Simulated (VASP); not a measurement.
**Sb: electric field gradients with PBEsol**

The system is Sb.

```xyz
1
Lattice="0.0000 2.3050 2.2589 2.3050 0.0000 2.2589 2.3050 2.3050 0.0000" Properties=species:S:1:pos:R:3 pbc="T T T"
Sb    0.0000    0.0000    0.0000
```

This cell differs from its parent crystal: zz strain of -2 %.

| Quantity | Value |
| --- | --- |
| Program | VASP 6.6.1 |
| Task | electric field gradients |
| Functional | PBEsol |
| Potentials or basis | VASP PAW PBE potentials, release 64 (Sb) |
| Cutoff | 400 eV |
| k mesh | 12 × 12 × 12 |
| Occupations | fermi-dirac, width 0.05 eV |
| Spin | no spin polarisation |
| Dipole correction | no |
| Further INCAR settings | ALGO = Normal; EDIFF = 1e-08; NBANDS = 8 |

```
Pressure                                : 7.2 GPa
Band gap on the k mesh                  : zero (an odd number of electrons rules out a gap without spin polarisation)
Largest electric field gradient by atom : Sb -9.2 V/Å²
```

Levels at points of the mesh, in eV from the Fermi level:
| k point | band 1 | band 2 | band 3 | band 4 | band 5 | band 6 | band 7 |
| --- | --- | --- | --- | --- | --- | --- | --- |
| (0.00, 0.00, 0.00) | -13.97 | 6.12 | 6.14 | 6.14 | 10.16 | 10.28 | 10.28 |
| (0.50, 0.00, 0.00) | -9.54 | -6.67 | 3.96 | 4.31 | 8.83 | 9.19 | 9.56 |
| (0.50, 0.50, 0.00) | -7.36 | -5.52 | 0.14 | 0.14 | 3.99 | 4.37 | 18.25 |
| (0.50, 0.00, 0.50) | -7.67 | -5.71 | 0.34 | 0.50 | 4.30 | 4.58 | 18.31 |

Electric field gradients, principal values (V/Å²):
| atom | least | middle | greatest (by size) |
| --- | --- | --- | --- |
| 1 Sb | 4.592 | 4.592 | -9.183 |

Run time: 12 s on 1 thread of Intel Xeon 8481C, with other jobs on the host, peak memory 0.15 GiB.

Caveat: the cell differs from its parent crystal (zz strain of -2 %); the cell stands under pressure; without QUAD_EFG the Cq values of the log hold for a quadrupole moment of 1 mb, not for the nuclei; the PAW data sets were made with another functional, which shifts forces and pressure a little; spin-orbit coupling is left out, which moves the levels of the heavy elements; an odd number of electrons without spin polarisation forces a metal; a magnetic or distorted state may lie lower.
